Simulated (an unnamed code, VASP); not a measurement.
## AlNi: VASP beside the unnamed code

File INCAR:

```
SYSTEM = AlNi
PREC     = Accurate       ! precision mode
ENCUT    = 520            ! plane-wave cutoff, eV
EDIFF    = 1E-7           ! SCF threshold, eV
ISMEAR   = 0              ! smearing method
SIGMA    = 0.15           ! smearing width, eV
LREAL    = .FALSE.        ! projectors in reciprocal space
LASPH    = .TRUE.         ! aspherical terms in the spheres
NELM     = 100            ! most SCF steps
ALGO     = Fast           ! electronic algorithm
ISIF     = 2              ! what is computed and relaxed
LWAVE    = .FALSE.        ! write WAVECAR
LCHARG   = .TRUE.         ! write CHGCAR
GGA      = PE             ! functional
LELF     = .TRUE.         ! ELF
LVHAR    = .TRUE.       
NBANDS   = 14             ! bands
```

File KPOINTS:

```
regular mesh
0
G
  16 16 16
  0 0 0
```

POSCAR

```
AlNi
1.0
    1.9745413133     -1.9745086382      0.0000000000
    1.9745413133      1.9745086382      0.0000000000
    0.0000000000      0.0000000000      3.0551000000
Al Ni
1 1
Direct
    0.0000000000      0.0000000000      0.0000000000
    0.5000000000      0.5000000000      0.5000000000
```

Input for the unnamed code:

```yaml
crystal:
  lattice:
    - [1.9745413133, -1.9745086382, 0.0]
    - [1.9745413133, 1.9745086382, 0.0]
    - [0.0, 0.0, 3.0551]
  atoms:
    - { symbol: Al, position: [0.0, 0.0, 0.0] }
    - { symbol: Ni, position: [0.5, 0.5, 0.5] }
basis:
  ecutwfc: 520.0
kpoints:
  mp_grid: { grid: [16, 16, 16] }
hamiltonian:
  xc: pbe
  pseudopotentials: { kind: paw, paw: { folder: soft_1 } }
scf:
  occupations: { method: gaussian, width: 0.15 }
output:
  forces: true
  stress: true
  eigenvalues: true
  write_density: true
  write_potential: true
  elf: true
  volumetric_format: npy
```

Alike in both runs: task single point; functional PBE; k mesh 16 × 16 × 16; occupations gaussian, width 0.15 eV; no spin polarisation.

|  | VASP | unnamed code |
| --- | --- | --- |
| version | VASP 6.6.1 | unnamed code |
| potentials or method | VASP PAW PBE potentials, release 64 (Al, Ni) | scalar-relativistic, plane waves, PAW |
| plane-wave cutoff (eV) | 520 | 520 |
| valence electrons in the cell | 13 | 21 |

```tsv
	VASP	unnamed code	unnamed code less VASP
gap on the k mesh at the Fermi level (eV)	none	none	-
pressure (GPa)	3.1	3.0	-0.06
traceless stress, the component that is largest in VASP (GPa)	-3.42	-3.32	+0.102
```

A gap of «none» marks a metal or a gap that the smearing closes. With one functional, cell and mesh, what is left measures potentials, basis and numerics. VASP's potentials hold 13 valence electrons a cell and the unnamed code's 21, so a difference there can come from the potentials and not from the codes. The unnamed code's warnings: near symmetry operations not taken.

Time and hardware:

- unnamed code: 20 s of wall time on 2 threads of an Arm Neoverse N1, started by `dft run input.yaml --threads 2 --pin off --max-ram 4096MiB --backend cpu --events-out ev --progress --plain --runs-dir out`.

Each time is that of a single run on a host shared with other jobs, which can slow it. A run may also have computed things that aren't shown. The unnamed code was a development build. These times show the scale of the cost.
